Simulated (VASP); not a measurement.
Input of a VASP 6.6.1 run:

The input INCAR:

```
SYSTEM = PtS2
  PREC = Accurate
  ENCUT = 400
  EDIFF = 1E-6
  ISMEAR = 0
  SIGMA = 0.1
  LREAL = .False.
  LASPH = .True.
  NELM = 120
  ALGO = Normal
  ISIF = 2
  LWAVE = .False.
  LCHARG = .True.
  LDIPOL = .True.
  IDIPOL = 3
  DIPOL = 0.5 0.5 0.391
  GGA = PE
  IVDW = 12
  LELF = .True.
  LVHAR = .True.
  LVACPOTAV = .True.
  NBANDS = 31
  GGA_COMPAT = .False.
  NELMDL = -8
```

The input KPOINTS:

```
Automatic mesh
0
Gamma
  12 12 1
  0 0 0
```

The input POSCAR:

```
PtS2
1.0
    3.4282869062      0.0000000000      0.0000000000
   -1.7141434531      2.9689835522      0.0000000000
    0.0000000000      0.0000000000     23.1700237591
Pt S
2 4
Direct
    0.0000000000      0.0000000000      0.2553949017
    1.0000000000      1.0000000000      0.5270826628
    0.3333333333      0.6666666667      0.3165733430
    0.3333333333      0.6666666667      0.1942164603
    0.6666666667      0.3333333333      0.5882611041
    0.6666666667      0.3333333333      0.4659042214
```

Potentials or basis: VASP PAW PBE potentials, release 64 (Pt, S).

Command:

```bash
$ cat potpaw_PBE.64/Pt/POTCAR potpaw_PBE.64/S/POTCAR > POTCAR
$ mpirun -np 1 vasp_std > vasp.out
```

Estimate the dispersion energy per atom.

-0.321 eV.

Estimate the largest force.

0.360 eV/Å.

Estimate the band gap on the k mesh.

zero (bands 22 and 23 overlap by 0.69 eV).

Forces in eV/Å, atoms in the order of the input:
```
Pt   0.000  0.000  0.360
Pt   0.000  0.000 -0.360
S    0.000  0.000 -0.032
S    0.000  0.000 -0.101
S    0.000  0.000  0.101
S    0.000  0.000  0.032
```

Caveat: the cell differs from its parent crystal (layers slid over each other); spin-orbit coupling is left out, which moves the levels of the heavy elements.

Time and hardware: the PBE+D3(BJ) single point behind this (6 atoms in its input) took 99 s of wall time on one MPI rank of Intel Xeon (Emerald Rapids). The host was shared with other jobs.
